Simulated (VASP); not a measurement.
The system is SiO2.

```xyz
6
Lattice="4.0514 -0.1297 0.1904 -0.1297 4.3488 -0.3222 0.1209 -0.2047 2.7363" Properties=species:S:1:pos:R:3 pbc="T T T"
Si    2.0149    2.0182    1.3072
Si   -0.0047   -0.0274    0.0094
O     2.7269    2.9354   -0.1002
O     0.7323    3.3735    1.1522
O     1.2065    1.2984   -0.0504
O     3.3095    0.6426    1.4564
```

```yaml
Program: VASP 6.6.1
Task: relaxation of cell and atoms
Functional: PBE
Potentials_or_basis: VASP PAW PBE potentials, release 64 (Si, O)
Cutoff: 600 eV
k_mesh: 6 × 6 × 8
Occupations: gaussian, width 0.05 eV
Spin: no spin polarisation
```

At the start: pressure 10.3 GPa; volume 7.97 Å³/atom.

**Question.** How do energy, volume and symmetry change on relaxing?

**Answer.** Over 15 steps the energy falls by 218.4 meV/atom and the volume is 8.04 Å³/atom (+0.9 %); space group P-1 (No. 2, to 0.1 Å) before, P4_2/mnm (No. 136, to 0.1 Å).

Step by step:
| step | energy change (eV) | largest force (eV/Å) | pressure (GPa) | volume (Å³) |
| --- | --- | --- | --- | --- |
| 1 | 0.0000 | 1.2463 | 10.25 | 47.81 |
| 2 | -1.0432 | 1.8709 | -15.21 | 50.89 |
| 3 | -1.1052 | 1.5847 | -12.64 | 50.28 |
| 4 | -1.1141 | 1.4845 | 13.71 | 46.54 |
| 5 | -1.2897 | 0.4816 | -0.82 | 48.32 |
| 6 | -1.2898 | 0.4676 | -0.55 | 48.28 |
| 7 | -1.3087 | 0.1203 | 0.56 | 48.14 |
| 8 | -1.3088 | 0.1210 | 0.46 | 48.15 |
| 9 | -1.3098 | 0.0596 | -0.40 | 48.28 |
| 10 | -1.3099 | 0.0454 | -0.28 | 48.26 |
| 11 | -1.3101 | 0.0225 | 0.13 | 48.20 |
| 12 | -1.3101 | 0.0178 | 0.06 | 48.21 |
| 13 | -1.3101 | 0.0121 | 0.01 | 48.22 |
| 14 | -1.3101 | 0.0134 | 0.00 | 48.23 |
| 15 | -1.3101 | 0.0096 | -0.03 | 48.23 |

Final structure:
```cif
data_structure
_symmetry_space_group_name_H-M 'P 1'
_symmetry_Int_Tables_number 1
_cell_length_a 4.2297
_cell_length_b 4.2342
_cell_length_c 2.6930
_cell_angle_alpha 89.990
_cell_angle_beta 90.012
_cell_angle_gamma 90.001
_cell_volume 48.23
loop_
_atom_site_label
_atom_site_type_symbol
_atom_site_fract_x
_atom_site_fract_y
_atom_site_fract_z
_atom_site_occupancy
Si1 Si 0.49998 0.49998 0.50008 1
Si2 Si 0.00001 0.00001 0.99989 1
O1 O 0.69393 0.69251 0.00000 1
O2 O 0.19394 0.80750 0.50000 1
O3 O 0.30606 0.30749 0.00005 1
O4 O 0.80608 0.19251 0.49998 1
```

The PBE cell relaxation behind this (6 atoms in its input) took 30 min (wall time) on one MPI rank of virtual AMD Turin. The command was `mpirun -np 1 vasp_std > vasp.out`. The host was shared with other jobs.
